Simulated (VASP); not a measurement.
CoSn:

```xyz
6
Lattice="5.2460 0.0000 0.0000 -2.6230 4.5432 0.0000 0.0000 0.0000 4.1876" Properties=species:S:1:pos:R:3 pbc="T T T"
Co   -1.3115    2.2716    0.0000
Co    1.3115    2.2716    0.0000
Co    2.6230    0.0000    0.0000
Sn    2.6230    1.5144    2.0938
Sn    0.0000    3.0288    2.0938
Sn    0.0000    0.0000    0.0000
```

Program: VASP 6.6.1. Alike in all runs: task single point; level PBE; potentials or basis VASP PAW PBE potentials, release 64 (Co, Sn_d); cell as given; k mesh 5 × 5 × 5; cutoff (eV) 600; smearing gaussian 0.15 eV.

Order these runs on this cell by their pressure, lowest first.
A. spin collinear, zero start; fixed moment (μB) 0.0
B. spin collinear, ferromagnetic start; fixed moment (μB) 5.4
C. spin collinear, ferromagnetic start; fixed moment (μB) 3.6

A (4.0 GPa), C (7.7 GPa), B (11.5 GPa).

Caveats: the cell stands under pressure (at least some runs); the total moment is fixed, so each spin has its own Fermi level and the state may be an excited one (at least some runs); the total moment is fixed, so each spin has its own Fermi level (at least some runs); the stress differs along the axes, from 10 to 15 GPa (at least some runs).

Cost: 3 timed runs behind this (PBE single point; inputs of 6 atoms) took 6.2 to 6.7 min of wall time each, on one MPI rank of virtual AMD Turin. Launch command: `mpirun -np 1 vasp_std > vasp.out`. The hosts were shared, so the times are rough.
